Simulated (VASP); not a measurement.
A run of VASP 6.6.1 is set up as follows.

Contents of INCAR:

```
PREC = Accurate ; ENCUT = 520
EDIFF = 1E-7 ; ISMEAR = 0
SIGMA = 0.1 ; LREAL = F
LASPH = T ; NELM = 100
ALGO = Fast ; ISIF = 2
LWAVE = F ; LCHARG = F
LDIPOL = T ; IDIPOL = 3
DIPOL = 0.5 0.5 0.358 ; GGA = PE
IBRION = 2 ; NSW = 36
EDIFFG = -0.025
```

The input KPOINTS:

```
regular mesh
0
Gamma
  8 8 1
```

File POSCAR:

```
W4S
1.0
    3.1836991688      0.0000000000      0.0000000000
    0.0000000000      3.1836991688      0.0000000000
    0.0000000000      0.0000000000     20.1425775749
W S
4 1
Selective dynamics
Direct
    0.5000000000      0.5000000000      0.1985843165  F F F
    0.0000000000      0.0000000000      0.2776134069  F F F
    0.5000000000      0.5000000000      0.3599451800  F F F
    0.0000000000      0.0000000000      0.4290700901  F F F
    0.2500000000      0.2500000000      0.5253963310  F F T
```

Potentials or basis: VASP PAW PBE potentials, release 64 (W_sv, S).

Command:

```sh
$ cat potpaw_PBE.64/W_sv/POTCAR potpaw_PBE.64/S/POTCAR > POTCAR
$ mpirun -np 1 vasp_std > vasp.out
```

(1) Estimate the band gap on the k mesh.

(2) Predict the energy gained by relaxing.

Answers

(1) zero (bands 31 and 32 overlap by 1.86 eV).

(2) 0.5 meV/atom.

Caveat: spin-orbit coupling is left out, which moves the levels of the heavy elements.

Timing: the PBE relaxation behind this (5 atoms in its input) took 14 min (wall time) on one MPI rank of virtual AMD Turin. The host was shared, so the time is rough.
